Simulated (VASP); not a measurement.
# Cs2TlVSe6 (Fm-3m) in VASP: single point with r2SCAN

Aim: the single point of Cs2TlVSe6 with r2SCAN.

All numbers are computed with VASP 6.6.1; they aren't measurements. Logs are shortened: lines on timing, memory, paths and dates and some standing lists are left out, and cuts for length are marked.

## 1. The cell of the first run

The structure is cubic, space group Fm-3m (No. 225). Conventional cell: a = 10.438 Å, b = 10.438 Å, c = 10.438 Å, α = 90.00°, β = 90.00°, γ = 90.00°. Within 3.2 Å of V (site symmetry m-3m) lie 6 Se at 2.43 Å. Se (site symmetry 4mm) has 1 V at 2.43 Å and 1 Tl at 2.79 Å within 3.2 Å. Cs (site symmetry -43m) has 12 Se at 3.69 Å and 4 V at 4.52 Å and 4 Tl at 4.52 Å within 4.9 Å. Within 3.7 Å of Tl (site symmetry m-3m) lie 6 Se at 2.79 Å.

## 2. Single point, r2SCAN

Contents of POSCAR:

```
Cs2TlVSe6
1.0
    0.0000000000      5.2188330000      5.2188330000
    5.2188330000      0.0000000000      5.2188330000
    5.2188330000      5.2188330000      0.0000000000
V Se Cs Tl
1 6 2 1
Direct
    0.0000000000      0.0000000000      0.0000000000
    0.7674013072      0.2325986928      0.2325986928
    0.2325986928      0.7674013072      0.2325986928
    0.2325986928      0.7674013072      0.7674013072
    0.7674013072      0.2325986928      0.7674013072
    0.2325986928      0.2325986928      0.7674013072
    0.7674013072      0.7674013072      0.2325986928
    0.2500000000      0.2500000000      0.2500000000
    0.7500000000      0.7500000000      0.7500000000
    0.5000000000      0.5000000000      0.5000000000
```

Contents of INCAR.step1:

```
SYSTEM = Cs2TlVSe6
  PREC = Accurate
  ENCUT = 520
  ISMEAR = -1
  SIGMA = 0.1
  LREAL = .False.
  LASPH = .True.
  NELM = 100
  NBANDS = 51
  GGA = PE
  ALGO = Normal
  EDIFF = 1E-4
  LWAVE = .True.
  LCHARG = .False.
```

Contents of INCAR.step2:

```
SYSTEM = Cs2TlVSe6
  PREC = Accurate
  ENCUT = 520
  EDIFF = 1E-6
  ISMEAR = -1
  SIGMA = 0.1
  LREAL = .False.
  LASPH = .True.
  NELM = 100
  ALGO = Normal
  ISIF = 2
  LWAVE = .False.
  LCHARG = .False.
  METAGGA = R2SCAN
  LMIXTAU = .True.
  NBANDS = 51
  ISTART = 1
```

Contents of KPOINTS:

```
Automatic mesh
0
Gamma
  6 6 6
  0 0 0
```

Potentials or basis: VASP PAW PBE potentials, release 64 (V_sv, Se, Cs_sv, Tl_d).

Run with:

```sh
$ cat potpaw_PBE.64/V_sv/POTCAR potpaw_PBE.64/Se/POTCAR potpaw_PBE.64/Cs_sv/POTCAR potpaw_PBE.64/Tl_d/POTCAR > POTCAR
$ cp INCAR.step1 INCAR
$ mpirun -np 1 vasp_std > vasp.out
$ cp INCAR.step2 INCAR
$ mpirun -np 1 vasp_std > vasp.out
```

OUTCAR:

```text
SYSTEM = Cs2TlVSe6
   PREC = Accurate
   ENCUT = 520
   EDIFF = 1E-6
   ISMEAR = -1
   LREAL = .False.
   LASPH = .True.
   NELM = 100
   ISIF = 2
   METAGGA = R2SCAN
   ISTART = 1

 ion  position               nearest neighbor table
   1  0.000  0.000  0.000-   2 2.43   3 2.43   4 2.43   5 2.43   6 2.43   7 2.43
   2  0.767  0.233  0.233-   1 2.43  10 2.79
   3  0.233  0.767  0.233-   1 2.43  10 2.79
   4  0.233  0.767  0.767-   1 2.43  10 2.79
   5  0.767  0.233  0.767-   1 2.43  10 2.79
   6  0.233  0.233  0.767-   1 2.43  10 2.79
   7  0.767  0.767  0.233-   1 2.43  10 2.79
   8  0.250  0.250  0.250-
   9  0.750  0.750  0.750-
  10  0.500  0.500  0.500-   2 2.79   3 2.79   4 2.79   5 2.79   6 2.79   7 2.79

  LATTYP: Found a face centered cubic cell.
 ALAT       =    10.4376660000

  Lattice vectors:

 A1 = (   0.0000000000,   5.2188330000,   5.2188330000)
 A2 = (   5.2188330000,   0.0000000000,   5.2188330000)
 A3 = (   5.2188330000,   5.2188330000,   0.0000000000)

Analysis of symmetry for initial positions (statically):
=====================================================================
 Subroutine PRICEL returns:
 Original cell was already a primitive cell.

 Routine SETGRP: Setting up the symmetry group for a
 face centered cubic supercell.

 Subroutine GETGRP returns: Found 48 space group operations
 (whereof 48 operations were pure point group operations)
 out of a pool of 48 trial point group operations.

The static configuration has the point symmetry O_h .

Analysis of symmetry for dynamics (positions and initial velocities):
=====================================================================
 Subroutine PRICEL returns:
 Original cell was already a primitive cell.

 Routine SETGRP: Setting up the symmetry group for a
 face centered cubic supercell.

 Subroutine GETGRP returns: Found 48 space group operations
 (whereof 48 operations were pure point group operations)
 out of a pool of 48 trial point group operations.

The dynamic configuration has the point symmetry O_h .

 Subroutine INISYM returns: Found 48 space group operations
 (whereof 48 operations are pure point group operations),
 and found     1 'primitive' translations

[... 105 lines left out ...]
   IBRION =     -1    ionic relax: 0-MD 1-quasi-New 2-CG
   NFREE  =      0    steps in history (QN), initial steepest desc. (CG)
   ISIF   =      2    stress and relaxation
   ISYM   =      2    0-nonsym 1-usesym 2-fastsym
   POTIM  = 0.5000    time-step for ionic-motion
   TEBEG  =    0.0;   TEEND  =   0.0 temperature during run
   PSTRESS=    0.0 pullay stress
   NELECT =      80.0000    total number of electrons
   NUPDOWN=      -1.0000    fix difference up-down
   EMIN   =  10.00;   EMAX   =-10.00  energy-range for DOS
   EFERMI =   0.00;   METHOD = LEGACY
   ISMEAR =    -1;   SIGMA  =   0.10  broadening in eV -4-tet -1-fermi 0-gaus
   EFERMI_NEDOS =   21; number of points for ismear=-14 and -15
   IALGO  =     38    algorithm
   IMIX   =      4    mixing-type and parameters
     AMIX     =   0.40;   BMIX     =  1.00
     AMIX_MAG =   1.60;   BMIX_MAG =  1.00
  volume/ion in A,a.u.               =      28.43       191.84
  Fermi-wavevector in a.u.,A,eV,Ry     =   1.072807  2.027310 15.659135  1.150914
  Thomas-Fermi vector in A             =   2.208587
   LORBIT       =      0    0 simple, 1 ext, 2 COOP (PROOUT), +10 PAW based schemes
   METAGGA = R2SCAN    functional components
   LHFCALC =     F    Hartree Fock is set to
   AEXX    =    0.0000 exact exchange contribution
   IVDW    =     0    specifies the selected vdW correction
   LEPSILON=     F    determine dielectric tensor
   LRPA    =     F    only Hartree local field effects (RPA)
 non-spin polarized calculation
  energy-cutoff  :      520.00
  volume of cell :      284.28
 maximum number of plane-waves:      7727
   NGX = 27   NGY = 27   NGZ = 27

 number of electron      79.9999997 magnetization

 Free energy of the ion-electron system (eV)
  ---------------------------------------------------
  ext. energy  EPLUGINS =         0.00000000
  ---------------------------------------------------
  free energy    TOTEN  =      -208.19981871 eV

  energy without entropy =     -207.92533982  energy(sigma->0) =     -208.06257926

 E-fermi :   2.5724     XC(G=0):  -9.6600

 val. band max:        2.5517464331   @ k =   0.3333   0.0000   0.0000
 cond. band min:       2.5857664457   @ k =  -0.3333   0.1667   0.0000
 fundamental gap:      0.0340200126
 Fermi energy:         2.5724427165

 k-point     1 :       0.0000    0.0000    0.0000
  band No.  band energies     occupation
      1     -65.2409      2.00000
      2     -37.9422      2.00000
      3     -37.9422      2.00000
      4     -37.9422      2.00000
      5     -18.5462      2.00000
      6     -18.5218      2.00000
[... 853 lines left out ...]
     50       8.8903      0.00000
     51       9.2596      0.00000

------------------------ aborting loop because EDIFF is reached ----------------------------------------

  FORCE on cell =-STRESS in cart. coord.  units (eV):
  Direction    XX          YY          ZZ          XY          YZ          ZX
  --------------------------------------------------------------------------------------
  -------------------------------------------------------------------------------------
  Total        4.6768536      4.6768536      4.6768536      0.0000000      0.0000000     -0.0000000
  in kB       26.3581038     26.3581038     26.3581038      0.0000000      0.0000000     -0.0000000
  external PRESSURE =      26.3581038 kB  Pullay stress =       0.0000000 kB

 VOLUME and BASIS-vectors are now :
 -----------------------------------------------------------------------------
  energy-cutoff  :      520.00
  volume of cell :      284.28
      direct lattice vectors                 reciprocal lattice vectors
     0.000000000  5.218833000  5.218833000    -0.095806860  0.095806860  0.095806860
     5.218833000  0.000000000  5.218833000     0.095806860 -0.095806860  0.095806860
     5.218833000  5.218833000  0.000000000     0.095806860  0.095806860 -0.095806860

 POSITION                                       TOTAL-FORCE (eV/Angst)
 -----------------------------------------------------------------------------------
      0.00000      0.00000      0.00000         0.000000     -0.000000      0.000000
      2.42779      5.21883      5.21883        -0.005039     -0.000000      0.000000
      5.21883      2.42779      5.21883         0.000000     -0.005039      0.000000
      8.00988      5.21883      5.21883         0.005039     -0.000000      0.000000
      5.21883      8.00988      5.21883         0.000000      0.005039      0.000000
      5.21883      5.21883      2.42779         0.000000     -0.000000     -0.005039
      5.21883      5.21883      8.00988         0.000000     -0.000000      0.005039
      2.60942      2.60942      2.60942        -0.000000     -0.000000     -0.000000
      7.82825      7.82825      7.82825         0.000000      0.000000     -0.000000
      5.21883      5.21883      5.21883         0.000000     -0.000000      0.000000
 -----------------------------------------------------------------------------------
    total drift:                                0.000000      0.000000      0.000000

  FREE ENERGIE OF THE ION-ELECTRON SYSTEM (eV)
  ---------------------------------------------------
  free  energy   TOTEN  =      -208.1998187130 eV

  energy  without entropy=     -207.9253398169  energy(sigma->0) =     -208.06257926
```

OUTCAR.step1:

```text
SYSTEM = Cs2TlVSe6
   PREC = Accurate
   ENCUT = 520
   ISMEAR = -1
   LREAL = .False.
   LASPH = .True.
   NELM = 100
[... 1103 lines left out ...]
      2.60942      2.60942      2.60942        -0.000000     -0.000000     -0.000000
      7.82825      7.82825      7.82825        -0.000000     -0.000000      0.000000
      5.21883      5.21883      5.21883         0.000000      0.000000     -0.000000
 -----------------------------------------------------------------------------------
    total drift:                                0.000000      0.000000      0.000000

  FREE ENERGIE OF THE ION-ELECTRON SYSTEM (eV)
  ---------------------------------------------------
  free  energy   TOTEN  =       -37.6401357744 eV

  energy  without entropy=      -37.3470985450  energy(sigma->0) =      -37.49361716
```

Wall time 11 min (1 thread of AMD EPYC 9R45 (Zen 5), shared host); peak memory 0.59 GiB.

Results:

* Free energy: -208.1998 eV
* Pressure: 2.6 GPa
* Largest force: 0.005 eV/Å
* Band gap on the k mesh: zero (bands 40 and 41 overlap by 1.05 eV)

Forces on the atoms (eV/Å):
```
V    0.000  0.000  0.000
Se  -0.005  0.000  0.000
Se   0.000 -0.005  0.000
Se   0.005  0.000  0.000
Se   0.000  0.005  0.000
Se   0.000  0.000 -0.005
Se   0.000  0.000  0.005
Cs   0.000  0.000  0.000
Cs   0.000  0.000  0.000
Tl   0.000  0.000  0.000
```

Levels at points of the mesh, in eV from the Fermi level:
| k point | band 38 | band 39 | band 40 | band 41 | band 42 | band 43 |
| --- | --- | --- | --- | --- | --- | --- |
| (0.00, 0.00, 0.00) | -0.07 | -0.07 | 0.47 | 0.47 | 0.47 | 0.62 |
| (0.50, 0.00, 0.00) | -0.40 | -0.04 | 0.02 | 0.02 | 0.61 | 0.77 |
| (0.50, 0.50, 0.00) | -0.74 | -0.74 | -0.58 | -0.58 | 0.41 | 0.43 |

Caveat: the PAW data sets were made with another functional, which shifts forces and pressure a little; spin-orbit coupling is left out, which moves the levels of the heavy elements; the run has no spin polarisation. With open d or f shells a metallic result of r2SCAN can be an artefact of self-interaction; +U or a hybrid may open a gap.

The gap in the log of VASP goes by the Fermi energy; the results here count the filled bands.